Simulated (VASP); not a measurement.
# ZrSe2 in VASP: single point with PBEsol

Aim: the single point of ZrSe2 with PBEsol.

Everything below comes from runs of VASP 6.6.1. Logs are shortened: lines on timing, memory, paths and dates and some standing lists are left out, and cuts for length are marked.

## (1) The cell of the first run

The cell holds a slab with vacuum, 3 atoms: a = 3.798 Å, b = 3.798 Å, c = 18.096 Å, α = 90.00°, β = 90.00°, γ = 120.00°.

## (2) Single point, PBEsol

INCAR

```
SYSTEM = ZrSe2
PREC     = Accurate       ! precision mode
ENCUT    = 400            ! plane-wave cutoff, eV
EDIFF    = 1E-6           ! SCF threshold, eV
ISMEAR   = -1             ! smearing method
SIGMA    = 0.02           ! smearing width, eV
LREAL    = .False.        ! projectors in reciprocal space
LASPH    = .True.         ! aspherical terms in the spheres
NELM     = 120            ! most SCF steps
ALGO     = Normal         ! electronic algorithm
ISIF     = 2              ! what is computed and relaxed
LWAVE    = .False.        ! write WAVECAR
LCHARG   = .False.        ! write CHGCAR
GGA      = PS             ! functional
NBANDS   = 19             ! bands
GGA_COMPAT= .False.      
NELMDL   = -8
```

KPOINTS

```
regular mesh
0
Gamma
  10 10 1
  0 0 0
```

POSCAR

```
ZrSe2
1.0
    3.7980000000      0.0000000000      0.0000000000
   -1.8990000000      3.2891644836      0.0000000000
    0.0000000000      0.0000000000     18.0960000000
Zr Se
1 2
Direct
    0.0000000000      0.0000000000      0.5000000000
    0.6666666700      0.3333333300      0.4144562300
    0.3333333300      0.6666666700      0.5855437700
```

Potentials or basis: VASP PAW PBE potentials, release 64 (Zr_sv, Se).

Launch:

```
cat potpaw_PBE.64/Zr_sv/POTCAR potpaw_PBE.64/Se/POTCAR > POTCAR
mpirun -np 1 vasp_std > vasp.out
```

OUTCAR:

```text
SYSTEM = ZrSe2
   PREC = Accurate
   ENCUT = 400
   EDIFF = 1E-6
   ISMEAR = -1
   LREAL = .False.
   LASPH = .True.
   NELM = 120
   ISIF = 2
   GGA = PS
   NELMDL = -8

 ion  position               nearest neighbor table
   1  0.000  0.000  0.500-   2 2.68   3 2.68   2 2.68   3 2.68   2 2.68   3 2.68
   2  0.667  0.333  0.414-   1 2.68   1 2.68   1 2.68
   3  0.333  0.667  0.586-   1 2.68   1 2.68   1 2.68

  LATTYP: Found a hexagonal cell.
 ALAT       =     3.7980000000
 C/A-ratio  =     4.7646129542

  Lattice vectors:

 A1 = (   3.7980000000,   0.0000000000,   0.0000000000)
 A2 = (  -1.8990000000,   3.2891644836,   0.0000000000)
 A3 = (   0.0000000000,   0.0000000000,  18.0960000000)

Analysis of symmetry for initial positions (statically):
=====================================================================
 Subroutine PRICEL returns:
 Original cell was already a primitive cell.

 Routine SETGRP: Setting up the symmetry group for a
 hexagonal supercell.

 Subroutine GETGRP returns: Found 12 space group operations
 (whereof 12 operations were pure point group operations)
 out of a pool of 24 trial point group operations.

The static configuration has the point symmetry D_3d.

Analysis of symmetry for dynamics (positions and initial velocities):
=====================================================================
 Subroutine PRICEL returns:
 Original cell was already a primitive cell.

 Routine SETGRP: Setting up the symmetry group for a
 hexagonal supercell.

 Subroutine GETGRP returns: Found 12 space group operations
 (whereof 12 operations were pure point group operations)
 out of a pool of 24 trial point group operations.

The dynamic configuration has the point symmetry D_3d.

 Subroutine INISYM returns: Found 12 space group operations
 (whereof 12 operations are pure point group operations),
 and found     1 'primitive' translations

----------------------------------------------------------------------------------------

                                     Primitive cell

  volume of cell :     226.0597

  direct lattice vectors                    reciprocal lattice vectors
     3.798000000  0.000000000  0.000000000     0.263296472  0.152014289  0.000000000
    -1.899000000  3.289164484  0.000000000     0.000000000  0.304028578  0.000000000
     0.000000000  0.000000000 18.096000000     0.000000000  0.000000000  0.055260831

  length of vectors
     3.798000000  3.798000000 18.096000000     0.304028578  0.304028578  0.055260831

  position of ions in fractional coordinates (direct lattice)
     0.000000000  0.000000000  0.500000000
     0.666666670  0.333333330  0.414456230
     0.333333330  0.666666670  0.585543770

  ion indices of the primitive-cell ions
   primitive index   ion index
                 1           1
                 2           2
                 3           3

----------------------------------------------------------------------------------------

 KPOINTS: regular mesh

Automatic generation of k-mesh.
 Grid dimensions read from file:
 generate k-points for:   10   10    1

 Generating k-lattice:

  Cartesian coordinates                     Fractional coordinates (reciprocal lattice)
     0.026329647  0.015201429  0.000000000     0.100000000  0.000000000  0.000000000
     0.000000000  0.030402858  0.000000000     0.000000000  0.100000000  0.000000000
     0.000000000  0.000000000  0.055260831     0.000000000  0.000000000  1.000000000

  Length of vectors
     0.030402858  0.030402858  0.055260831

  Shift w.r.t. Gamma in fractional coordinates (k-lattice)
     0.000000000  0.000000000  0.000000000

 Subroutine IBZKPT returns following result:
 ===========================================

 Found     14 irreducible k-points:

 Following reciprocal coordinates:
            Coordinates               Weight
  0.000000  0.000000  0.000000      1.000000
  0.100000  0.000000  0.000000      6.000000
  0.200000  0.000000  0.000000      6.000000
  0.300000 -0.000000  0.000000      6.000000
  0.400000  0.000000  0.000000      6.000000
  0.500000 -0.000000  0.000000      3.000000
  0.100000  0.100000  0.000000      6.000000
  0.200000  0.100000  0.000000     12.000000
  0.300000  0.100000  0.000000     12.000000
  0.400000  0.100000  0.000000     12.000000
  0.200000  0.200000  0.000000      6.000000
  0.300000  0.200000  0.000000     12.000000
  0.400000  0.200000  0.000000      6.000000
  0.300000  0.300000  0.000000      6.000000
   k-points           NKPTS =     14   k-points in BZ     NKDIM =     14   number of bands    NBANDS=     19
   number of dos      NEDOS =    301   number of ions     NIONS =      3
   total plane-waves  NPLWV =  94080
   dimension x,y,z NGX =    28 NGY =   28 NGZ =  120
   dimension x,y,z NGXF=    56 NGYF=   56 NGZF=  240
   ions per type =               1   2
   NGX,Y,Z   is equivalent  to a cutoff of  12.26, 12.26, 11.02 a.u.
   NGXF,Y,Z  is equivalent  to a cutoff of  24.51, 24.51, 22.05 a.u.
 SYSTEM =  ZrSe2
   PREC   = accura    normal or accurate (medium, high low for compatibility)
   ISTART =      0    job   : 0-new  1-cont  2-samecut
   ICHARG =      2    charge: 1-file 2-atom 10-const
   ISPIN  =      1    spin polarized calculation?
   LNONCOLLINEAR =      F non collinear calculations
   LSORBIT =      F    spin-orbit coupling
   LASPH  =      T    aspherical Exc in radial PAW
   ENCUT  =  400.0 eV  29.40 Ry    5.42 a.u.   6.19  6.19 29.51*2*pi/ulx,y,z
   NELM   =    120;   NELMIN=  2; NELMDL= -8     # of ELM steps
   EDIFF  = 0.1E-05   stopping-criterion for ELM
   LREAL  =      F    real-space projection
[... 7 lines left out ...]
   TEBEG  =    0.0;   TEEND  =   0.0 temperature during run
   PSTRESS=    0.0 pullay stress
   NELECT =      24.0000    total number of electrons
   NUPDOWN=      -1.0000    fix difference up-down
   EMIN   =  10.00;   EMAX   =-10.00  energy-range for DOS
   EFERMI =   0.00;   METHOD = LEGACY
   ISMEAR =    -1;   SIGMA  =   0.02  broadening in eV -4-tet -1-fermi 0-gaus
   EFERMI_NEDOS =   21; number of points for ismear=-14 and -15
   IALGO  =     38    algorithm
   IMIX   =      4    mixing-type and parameters
     AMIX     =   0.40;   BMIX     =  1.00
     AMIX_MAG =   1.60;   BMIX_MAG =  1.00
  volume/ion in A,a.u.               =      75.35       508.51
  Fermi-wavevector in a.u.,A,eV,Ry     =   0.775183  1.464883  8.175857  0.600909
  Thomas-Fermi vector in A             =   1.877396
   LORBIT       =      0    0 simple, 1 ext, 2 COOP (PROOUT), +10 PAW based schemes
   GGA     = PS    functional components
   LHFCALC =     F    Hartree Fock is set to
   AEXX    =    0.0000 exact exchange contribution
   IVDW    =     0    specifies the selected vdW correction
   LEPSILON=     F    determine dielectric tensor
   LRPA    =     F    only Hartree local field effects (RPA)
 non-spin polarized calculation
  energy-cutoff  :      400.00
  volume of cell :      226.06
 maximum number of plane-waves:      4130
 NGX is ok and might be reduce to    28

 number of electron      24.0000003 magnetization

 Free energy of the ion-electron system (eV)
  ---------------------------------------------------
  ext. energy  EPLUGINS =         0.00000000
  ---------------------------------------------------
  free energy    TOTEN  =       -20.73232374 eV

  energy without entropy =      -20.73232369  energy(sigma->0) =      -20.73232371

 E-fermi :  -2.0871     XC(G=0):  -3.7736

 val. band max:       -2.3506422467   @ k =   0.0000   0.0000   0.0000
 cond. band min:      -1.8138392602   @ k =   0.5000  -0.0000   0.0000
 fundamental gap:      0.5368029865
 Fermi energy:        -2.0871307755

 k-point     1 :       0.0000    0.0000    0.0000
  band No.  band energies     occupation
      1     -51.6261      2.00000
      2     -29.7101      2.00000
      3     -29.5958      2.00000
      4     -29.5958      2.00000
      5     -15.3141      2.00000
      6     -14.3630      2.00000
[... 11 lines left out ...]
     18       2.3214      0.00000
     19       2.9271      0.00000

 k-point     2 :       0.1000    0.0000    0.0000
  band No.  band energies     occupation
      1     -51.6250      2.00000
      2     -29.7059      2.00000
      3     -29.6139      2.00000
      4     -29.5996      2.00000
      5     -15.2252      2.00000
      6     -14.3636      2.00000
[... 11 lines left out ...]
     18       2.5994      0.00000
     19       3.2719      0.00000

 k-point     3 :       0.2000    0.0000    0.0000
  band No.  band energies     occupation
      1     -51.6219      2.00000
      2     -29.6951      2.00000
      3     -29.6608      2.00000
      4     -29.6098      2.00000
      5     -14.9856      2.00000
      6     -14.3625      2.00000
[... 11 lines left out ...]
     18       3.2980      0.00000
     19       3.7551      0.00000

 k-point     4 :       0.3000   -0.0000    0.0000
  band No.  band energies     occupation
      1     -51.6181      2.00000
      2     -29.7196      2.00000
      3     -29.6802      2.00000
      4     -29.6222      2.00000
      5     -14.6888      2.00000
      6     -14.3381      2.00000
[... 11 lines left out ...]
     18       3.7338      0.00000
     19       4.2399      0.00000

 k-point     5 :       0.4000    0.0000    0.0000
  band No.  band energies     occupation
      1     -51.6151      2.00000
      2     -29.7653      2.00000
      3     -29.6692      2.00000
      4     -29.6323      2.00000
      5     -14.5224      2.00000
      6     -14.2181      2.00000
[... 11 lines left out ...]
     18       3.3088      0.00000
     19       4.0148      0.00000
[... 114 lines left out ...]
      2     -29.7278      2.00000
      3     -29.6756      2.00000
      4     -29.6448      2.00000
      5     -14.5221      2.00000
      6     -14.3486      2.00000
[... 11 lines left out ...]
     18       4.3997      0.00000
     19       4.6446      0.00000

 k-point    12 :       0.3000    0.2000    0.0000
  band No.  band energies     occupation
      1     -51.6139      2.00000
      2     -29.7511      2.00000
      3     -29.6709      2.00000
      4     -29.6628      2.00000
      5     -14.3744      2.00000
      6     -14.2602      2.00000
[... 11 lines left out ...]
     18       4.5317      0.00000
     19       4.9608      0.00000

 k-point    13 :       0.4000    0.2000    0.0000
  band No.  band energies     occupation
      1     -51.6130      2.00000
      2     -29.7592      2.00000
      3     -29.6775      2.00000
      4     -29.6620      2.00000
      5     -14.3653      2.00000
      6     -14.1746      2.00000
[... 11 lines left out ...]
     18       4.4686      0.00000
     19       4.7048      0.00000

 k-point    14 :       0.3000    0.3000    0.0000
  band No.  band energies     occupation
      1     -51.6126      2.00000
      2     -29.7399      2.00000
      3     -29.7036      2.00000
      4     -29.6608      2.00000
      5     -14.2778      2.00000
      6     -14.2298      2.00000
[... 11 lines left out ...]
     18       5.0865      0.00000
     19       5.2860      0.00000

------------------------ aborting loop because EDIFF is reached ----------------------------------------

  FORCE on cell =-STRESS in cart. coord.  units (eV):
  Direction    XX          YY          ZZ          XY          YZ          ZX
  --------------------------------------------------------------------------------------
  -------------------------------------------------------------------------------------
  Total       -0.8401054     -0.8401054      0.1326945      0.0000000      0.0000000      0.0000000
  in kB       -5.9541701     -5.9541701      0.9404603      0.0000000      0.0000000      0.0000000
  external PRESSURE =      -3.6559600 kB  Pullay stress =       0.0000000 kB

 VOLUME and BASIS-vectors are now :
 -----------------------------------------------------------------------------
  energy-cutoff  :      400.00
  volume of cell :      226.06
      direct lattice vectors                 reciprocal lattice vectors
     3.798000000  0.000000000  0.000000000     0.263296472  0.152014289  0.000000000
    -1.899000000  3.289164484  0.000000000     0.000000000  0.304028578  0.000000000
     0.000000000  0.000000000 18.096000000     0.000000000  0.000000000  0.055260831

 POSITION                                       TOTAL-FORCE (eV/Angst)
 -----------------------------------------------------------------------------------
      0.00000      0.00000      9.04800        -0.000000      0.000000      0.000000
      1.89900      1.09639      7.50000         0.000000      0.000000     -0.057386
     -0.00000      2.19278     10.59600        -0.000000     -0.000000      0.057386
 -----------------------------------------------------------------------------------
    total drift:                               -0.000000     -0.000000     -0.000000

  FREE ENERGIE OF THE ION-ELECTRON SYSTEM (eV)
  ---------------------------------------------------
  free  energy   TOTEN  =       -20.7323237365 eV

  energy  without entropy=      -20.7323236924  energy(sigma->0) =      -20.73232371
```

Wall time 87 s (1 thread of Intel Xeon (Emerald Rapids), shared host); peak memory 0.28 GiB.

Results:

| Property | Result |
| --- | --- |
| Free energy | -20.7323 eV |
| Largest force | 0.057 eV/Å |
| Band gap on the k mesh | 0.54 eV (least direct gap 1.10 eV) |

Forces in eV/Å, atoms in the order of the input:
```
Zr   0.000  0.000  0.000
Se   0.000  0.000 -0.057
Se   0.000  0.000  0.057
```

Caveat: there is no dipole correction, which matters where the two faces differ; semilocal functionals underestimate gaps, and a narrow one can read as zero; the PAW data sets were made with another functional, which shifts forces and pressure a little.
